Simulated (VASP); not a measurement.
**Hf4Si3O16 (a cell with a defect): single point with PBE**

Hf4Si3O16 (a cell with a defect):

```
Hf Si O
1.0
     6.64653    0.00000    0.00000
     0.00000    6.64653    0.00000
     0.00000    0.00000    6.01473
Hf Si O
4 3 16
Direct
  0.99955 0.00045 0.00000
  0.50004 0.49996 0.50000
  0.00026 0.49995 0.29666
  0.50005 0.99974 0.70334
  0.00013 0.50030 0.78412
  0.49970 0.99987 0.21588
  0.00004 0.99996 0.50000
  0.00016 0.82029 0.32387
  0.50197 0.29223 0.77181
  0.17954 0.49933 0.60674
  0.69341 0.00009 0.05553
  0.30693 0.99975 0.05439
  0.82058 0.50173 0.60658
  0.00044 0.17991 0.32410
  0.49910 0.70857 0.77282
  0.29143 0.50090 0.22718
  0.82009 0.99956 0.67590
  0.00025 0.69307 0.94561
  0.49827 0.17942 0.39342
  0.99991 0.30659 0.94447
  0.50067 0.82046 0.39326
  0.17971 0.99984 0.67613
  0.70777 0.49803 0.22819
```

```
Program                : VASP 6.6.1
Task                   : single point
Functional             : PBE
Potentials or basis    : VASP PAW PBE potentials, release 64 (Hf_pv, Si, O)
Cutoff                 : 520 eV
k mesh                 : 1 × 1 × 1, shifted
Occupations            : gaussian, width 0.01 eV
Spin                   : no spin polarisation
Dipole correction      : no
Charge                 : -4
Further INCAR settings : ALGO = Normal; EDIFF = 1e-06; NBANDS = 91; NELECT = 152.0
```

| Item | Value |
| --- | --- |
| Largest force | 0.229 eV/Å |

Forces in eV/Å, atoms in the order of the input:
```
Hf   0.063 -0.063  0.000
Hf   0.023 -0.023  0.000
Hf  -0.062  0.036  0.023
Hf  -0.036  0.062 -0.023
Si  -0.044 -0.002  0.058
Si   0.002  0.044 -0.058
Si   0.008 -0.008  0.000
O   -0.011 -0.135 -0.110
O   -0.028 -0.090 -0.108
O    0.143 -0.003 -0.180
O    0.143  0.007 -0.084
O   -0.180  0.013 -0.078
O   -0.080  0.006 -0.127
O   -0.007  0.130 -0.113
O    0.019  0.024 -0.141
O   -0.024 -0.019  0.141
O   -0.130  0.007  0.113
O   -0.013  0.180  0.078
O   -0.006  0.080  0.127
O   -0.007 -0.143  0.084
O    0.003 -0.143  0.180
O    0.135  0.011  0.110
O    0.090  0.028  0.108
```

Levels at points of the mesh, in eV from the Fermi level:
| k point | band 74 | band 75 | band 76 | band 77 | band 78 | band 79 |
| --- | --- | --- | --- | --- | --- | --- |
| (0.25, 0.25, 0.25) | -0.68 | -0.28 | -0.07 | 3.24 | 3.45 | 3.47 |

Run time: 3.3 min on 1 thread of Intel(R) Xeon(R) Processor (Emerald Rapids), with other jobs on the host, peak memory 0.36 GiB.

Caveat: the cell carries a net charge on a neutralising background, which shifts energy and pressure; the cell is charged against a uniform background, so pressure and absolute levels hang on convention; spin-orbit coupling is left out, which moves the levels of the heavy elements.
